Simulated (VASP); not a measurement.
# ScNb2O3 (Cc) in VASP: single point with PBE

Aim: the single point of ScNb2O3 with PBE.

All numbers are computed with VASP 6.6.1; they aren't measurements. Logs are shortened: lines on timing, memory, paths and dates and some standing lists are left out, and cuts for length are marked.

## (1) The cell of the first run

The typed cell holds 12 atoms: a = 5.004 Å, b = 5.004 Å, c = 6.593 Å, α = 90.04°, β = 90.04°, γ = 59.64°.

## (2) Single point, PBE

Input file INCAR:

```
SYSTEM = ScNb2O3
PREC = Accurate
ENCUT = 520
EDIFF = 1E-6
ISMEAR = 0
SIGMA = 0.1
LREAL = .FALSE.
LASPH = .TRUE.
NELM = 60
ALGO = Normal
ISIF = 2
LWAVE = .FALSE.
LCHARG = .TRUE.
GGA = PE
LELF = .TRUE.
LVHAR = .TRUE.
NBANDS = 67
```

Input file KPOINTS:

```
regular mesh
0
G
  4 4 4
  0 0 0
```

Input file POSCAR:

```
ScNb2O3
1.0
    4.3414302707     -2.4884693126      0.0250821956
    4.3414302707      2.4884693126      0.0250821956
   -0.0429590556      0.0000000000      6.5933313354
Sc Nb O
2 4 6
Direct
    0.4992803559      0.4999623068      0.1655101184
    0.4999623068      0.4992803559      0.6655101184
    0.1719657561      0.1693727190      0.4156120995
    0.1693727190      0.1719657561      0.9156120995
    0.8297591563      0.8274602819      0.9155461155
    0.8274602819      0.8297591563      0.4155461155
    0.0903309835      0.9090479946      0.1656546095
    0.9090479946      0.0903309835      0.6656546095
    0.9068888914      0.5005996684      0.1660603623
    0.0924909380      0.4987290173      0.6649654606
    0.4987290173      0.0924909380      0.1649654606
    0.5005996684      0.9068888914      0.6660603623
```

Potentials or basis: VASP PAW PBE potentials, release 64 (Sc_sv, Nb_sv, O).

Run with:

```console
$ cat potpaw_PBE.64/Sc_sv/POTCAR potpaw_PBE.64/Nb_sv/POTCAR potpaw_PBE.64/O/POTCAR > POTCAR
$ mpirun -np 1 vasp_std > vasp.out
```

OUTCAR:

```text
SYSTEM = ScNb2O3
   PREC = Accurate
   ENCUT = 520
   EDIFF = 1E-6
   ISMEAR = 0
   LREAL = .FALSE.
   LASPH = .TRUE.
   NELM = 60
   ISIF = 2
   GGA = PE

 ion  position               nearest neighbor table
   1  0.499  0.500  0.166-   7 2.04  11 2.04   9 2.04   2 3.30   2 3.30
   2  0.500  0.499  0.666-   8 2.04  10 2.04  12 2.04   1 3.30   1 3.30
   3  0.172  0.169  0.416-  10 2.22  11 2.22  12 2.23   9 2.23   7 2.26   8 2.27   6 2.83   6 2.85
                             6 2.97
   4  0.169  0.172  0.916-  11 2.22  10 2.22   9 2.23  12 2.23   8 2.26   7 2.27   5 2.83   5 2.85
                             5 2.97
   5  0.830  0.827  0.916-  12 2.22   9 2.22  10 2.23  11 2.23   7 2.26   8 2.27   4 2.83   4 2.85
                             4 2.97
   6  0.827  0.830  0.416-   9 2.22  12 2.22  11 2.23  10 2.23   8 2.26   7 2.27   3 2.83   3 2.85
                             3 2.97
   7  0.090  0.909  0.166-   1 2.04   3 2.26   5 2.26   6 2.27   4 2.27
   8  0.909  0.090  0.666-   2 2.04   4 2.26   6 2.26   5 2.27   3 2.27
   9  0.907  0.501  0.166-   1 2.04   6 2.22   5 2.22   4 2.23   3 2.23
  10  0.092  0.499  0.665-   2 2.04   3 2.22   4 2.22   5 2.23   6 2.23
  11  0.499  0.092  0.165-   1 2.04   4 2.22   3 2.22   6 2.23   5 2.23
  12  0.501  0.907  0.666-   2 2.04   5 2.22   6 2.22   3 2.23   4 2.23

  LATTYP: Found a base centered monoclinic cell.
 ALAT       =     8.6830054502
 B/A-ratio  =     0.5731815618
 C/A-ratio  =     0.7593535812
 COS(beta)  =    -0.0007380994

  Lattice vectors:

 A1 = (   4.3414302707,  -2.4884693126,   0.0250821956)
 A2 = (   4.3414302707,   2.4884693126,   0.0250821956)
 A3 = (  -0.0429590556,   0.0000000000,   6.5933313354)

Analysis of symmetry for initial positions (statically):
=====================================================================
 Subroutine PRICEL returns:
 Original cell was already a primitive cell.

 Routine SETGRP: Setting up the symmetry group for a
 base centered monoclinic supercell.

 Subroutine GETGRP returns: Found  2 space group operations
 (whereof  1 operations were pure point group operations)
 out of a pool of  4 trial point group operations.

The static configuration has the point symmetry C_1 .
 The point group associated with its full space group is C_1h.

Analysis of symmetry for dynamics (positions and initial velocities):
=====================================================================
 Subroutine PRICEL returns:
 Original cell was already a primitive cell.

 Routine SETGRP: Setting up the symmetry group for a
 base centered monoclinic supercell.

 Subroutine GETGRP returns: Found  2 space group operations
 (whereof  1 operations were pure point group operations)
 out of a pool of  4 trial point group operations.

The dynamic configuration has the point symmetry C_1 .
 The point group associated with its full space group is C_1h.

 Subroutine INISYM returns: Found  2 space group operations
 (whereof  1 operations are pure point group operations),
 and found     1 'primitive' translations

----------------------------------------------------------------------------------------

                                     Primitive cell

  volume of cell :     142.4677

  direct lattice vectors                    reciprocal lattice vectors
     4.341430271 -2.488469313  0.025082196     0.115165083 -0.200926729  0.000750362
     4.341430271  2.488469313  0.025082196     0.115165083  0.200926729  0.000750362
    -0.042959056  0.000000000  6.593331335    -0.000876217  0.000000000  0.151662689

  length of vectors
     5.004110853  5.004110853  6.593471284     0.231592552  0.231592552  0.151665220

  position of ions in fractional coordinates (direct lattice)
     0.499280356  0.499962307  0.165510118
     0.499962307  0.499280356  0.665510118
     0.171965756  0.169372719  0.415612100
     0.169372719  0.171965756  0.915612100
     0.829759156  0.827460282  0.915546115
     0.827460282  0.829759156  0.415546115
     0.090330984  0.909047995  0.165654610
     0.909047995  0.090330984  0.665654610
     0.906888891  0.500599668  0.166060362
     0.092490938  0.498729017  0.664965461
     0.498729017  0.092490938  0.164965461
     0.500599668  0.906888891  0.666060362

  ion indices of the primitive-cell ions
   primitive index   ion index
                 1           1
                 2           2
                 3           3
                 4           4
                 5           5
                 6           6
                 7           7
                 8           8
                 9           9
                10          10
                11          11
                12          12

----------------------------------------------------------------------------------------

 KPOINTS: regular mesh

Automatic generation of k-mesh.
 Grid dimensions read from file:
 generate k-points for:    4    4    4

 Generating k-lattice:

  Cartesian coordinates                     Fractional coordinates (reciprocal lattice)
     0.028791271 -0.050231682  0.000187590     0.250000000  0.000000000  0.000000000
     0.028791271  0.050231682  0.000187590     0.000000000  0.250000000  0.000000000
    -0.000219054  0.000000000  0.037915672    -0.000000000 -0.000000000  0.250000000

  Length of vectors
     0.057898138  0.057898138  0.037916305

  Shift w.r.t. Gamma in fractional coordinates (k-lattice)
     0.000000000  0.000000000  0.000000000

 Subroutine IBZKPT returns following result:
 ===========================================

 Found     24 irreducible k-points:

 Following reciprocal coordinates:
            Coordinates               Weight
  0.000000  0.000000  0.000000      1.000000
  0.250000  0.000000 -0.000000      4.000000
  0.500000  0.000000 -0.000000      2.000000
  0.250000  0.250000 -0.000000      2.000000
  0.500000  0.250000 -0.000000      4.000000
 -0.250000  0.250000  0.000000      2.000000
[... 16 lines left out ...]
 -0.250000  0.250000  0.500000      2.000000
  0.500000  0.500000  0.500000      1.000000
   k-points           NKPTS =     24   k-points in BZ     NKDIM =     24   number of bands    NBANDS=     67
   number of dos      NEDOS =    301   number of ions     NIONS =     12
   total plane-waves  NPLWV =  80000
   dimension x,y,z NGX =    40 NGY =   40 NGZ =   50
   dimension x,y,z NGXF=    80 NGYF=   80 NGZF=  100
   ions per type =               2   4   6
   NGX,Y,Z   is equivalent  to a cutoff of  13.29, 13.29, 12.61 a.u.
   NGXF,Y,Z  is equivalent  to a cutoff of  26.58, 26.58, 25.21 a.u.
 SYSTEM =  ScNb2O3
   PREC   = accura    normal or accurate (medium, high low for compatibility)
   ISTART =      0    job   : 0-new  1-cont  2-samecut
   ICHARG =      2    charge: 1-file 2-atom 10-const
   ISPIN  =      1    spin polarized calculation?
   LNONCOLLINEAR =      F non collinear calculations
   LSORBIT =      F    spin-orbit coupling
   LASPH  =      T    aspherical Exc in radial PAW
   ENCUT  =  520.0 eV  38.22 Ry    6.18 a.u.   9.30  9.30 12.26*2*pi/ulx,y,z
   NELM   =     60;   NELMIN=  2; NELMDL= -5     # of ELM steps
   EDIFF  = 0.1E-05   stopping-criterion for ELM
   LREAL  =      F    real-space projection
   EDIFFG = 0.1E-04   stopping-criterion for IOM
   NSW    =      0    number of steps for IOM
   IBRION =     -1    ionic relax: 0-MD 1-quasi-New 2-CG
   NFREE  =      0    steps in history (QN), initial steepest desc. (CG)
   ISIF   =      2    stress and relaxation
   ISYM   =      2    0-nonsym 1-usesym 2-fastsym
   POTIM  = 0.5000    time-step for ionic-motion
   TEBEG  =    0.0;   TEEND  =   0.0 temperature during run
   PSTRESS=    0.0 pullay stress
   NELECT =     110.0000    total number of electrons
   NUPDOWN=      -1.0000    fix difference up-down
   EMIN   =  10.00;   EMAX   =-10.00  energy-range for DOS
   EFERMI =   0.00;   METHOD = LEGACY
   ISMEAR =     0;   SIGMA  =   0.10  broadening in eV -4-tet -1-fermi 0-gaus
   EFERMI_NEDOS =   21; number of points for ismear=-14 and -15
   IALGO  =     38    algorithm
   IMIX   =      4    mixing-type and parameters
     AMIX     =   0.40;   BMIX     =  1.00
     AMIX_MAG =   1.60;   BMIX_MAG =  1.00
  volume/ion in A,a.u.               =      11.87        80.12
  Fermi-wavevector in a.u.,A,eV,Ry     =   1.501874  2.838131 30.689663  2.255627
  Thomas-Fermi vector in A             =   2.613188
   LORBIT       =      0    0 simple, 1 ext, 2 COOP (PROOUT), +10 PAW based schemes
   GGA     = PE    functional components
   LHFCALC =     F    Hartree Fock is set to
   AEXX    =    0.0000 exact exchange contribution
   IVDW    =     0    specifies the selected vdW correction
   LEPSILON=     F    determine dielectric tensor
   LRPA    =     F    only Hartree local field effects (RPA)
 non-spin polarized calculation
 Gauss-broadening in eV      SIGMA  =   0.10
  energy-cutoff  :      520.00
  volume of cell :      142.47
 maximum number of plane-waves:      3885
 NGX is ok and might be reduce to    40
   NGX = 19   NGY = 19   NGZ = 25

 number of electron     110.0000004 magnetization

 Free energy of the ion-electron system (eV)
  ---------------------------------------------------
  ext. energy  EPLUGINS =         0.00000000
  ---------------------------------------------------
  free energy    TOTEN  =      -108.10848891 eV

  energy without entropy =     -108.07897568  energy(sigma->0) =     -108.09373229

 E-fermi :  10.2261     XC(G=0): -12.2929

 val. band max:       10.2251606894   @ k =   0.0000   0.0000   0.0000
 cond. band min:      10.2323370589   @ k =   0.5000   0.2500   0.2500
 fundamental gap:      0.0071763695
 Fermi energy:        10.2261153164

 k-point     1 :       0.0000    0.0000    0.0000
  band No.  band energies     occupation
      1     -46.0689      2.00000
      2     -46.0434      2.00000
      3     -45.9171      2.00000
      4     -45.8955      2.00000
      5     -39.3997      2.00000
      6     -39.3822      2.00000
[... 59 lines left out ...]
     66      12.8734      0.00000
     67      13.1928      0.00000
[... 1608 lines left out ...]
     66      12.4476      0.00000
     67      12.9750      0.00000

------------------------ aborting loop because EDIFF is reached ----------------------------------------

  FORCE on cell =-STRESS in cart. coord.  units (eV):
  Direction    XX          YY          ZZ          XY          YZ          ZX
  --------------------------------------------------------------------------------------
  -------------------------------------------------------------------------------------
  Total        0.2617474      0.5437525     -0.2571562      0.0000000      0.0000000      0.0462123
  in kB        2.9435853      6.1149859     -2.8919528      0.0000000      0.0000000      0.5196985
  external PRESSURE =       2.0555395 kB  Pullay stress =       0.0000000 kB

 VOLUME and BASIS-vectors are now :
 -----------------------------------------------------------------------------
  energy-cutoff  :      520.00
  volume of cell :      142.47
      direct lattice vectors                 reciprocal lattice vectors
     4.341430271 -2.488469313  0.025082196     0.115165083 -0.200926729  0.000750362
     4.341430271  2.488469313  0.025082196     0.115165083  0.200926729  0.000750362
    -0.042959056  0.000000000  6.593331335    -0.000876217  0.000000000  0.151662689

 POSITION                                       TOTAL-FORCE (eV/Angst)
 -----------------------------------------------------------------------------------
      4.33103      0.00170      1.11633         0.007210     -0.025914      0.001645
      4.30955     -0.00170      4.41299         0.007210      0.025914      0.001645
      1.46404     -0.00645      2.74883         0.010122     -0.024496     -0.002732
      1.44256      0.00645      6.04550         0.010122      0.024496     -0.002732
      7.15537     -0.00572      6.07807        -0.006329     -0.028354     -0.000968
      7.17685      0.00572      2.78140        -0.006329      0.028354     -0.000968
      4.33162      2.03735      1.11728        -0.002871      0.100451     -0.004033
      4.31014     -2.03735      4.41395        -0.002871     -0.100451     -0.004033
      6.10338     -1.01104      1.13019         0.058297     -0.031883      0.006445
      2.53817      1.01091      4.39917        -0.066430      0.037120     -0.000357
      2.55965     -1.01091      1.10250        -0.066430     -0.037120     -0.000357
      6.08190      1.01104      4.42686         0.058297      0.031883      0.006445
 -----------------------------------------------------------------------------------
    total drift:                                0.000115     -0.000000     -0.000037

  FREE ENERGIE OF THE ION-ELECTRON SYSTEM (eV)
  ---------------------------------------------------
  free  energy   TOTEN  =      -108.1084889062 eV

  energy  without entropy=     -108.0789756791  energy(sigma->0) =     -108.09373229
```

Wall time 19 min (1 thread of Intel Xeon 8259CL, shared host); peak memory 0.38 GiB.

What came out:

```yaml
Free_energy: -108.1085 eV
Pressure: 0.2 GPa
Largest_force: 0.101 eV/Å
Band_gap_on_the_k_mesh: zero (bands 55 and 56 overlap by 1.17 eV)
```

Forces on the atoms (eV/Å):
```
Sc   0.007 -0.026  0.002
Sc   0.007  0.026  0.002
Nb   0.010 -0.024 -0.003
Nb   0.010  0.024 -0.003
Nb  -0.006 -0.028 -0.001
Nb  -0.006  0.028 -0.001
O   -0.003  0.100 -0.004
O   -0.003 -0.100 -0.004
O    0.058 -0.032  0.006
O   -0.066  0.037  0.000
O   -0.066 -0.037  0.000
O    0.058  0.032  0.006
```

Caveat: the k points lie up to 0.36 Å⁻¹ apart, too coarse for converged energies and pressures of a metal.
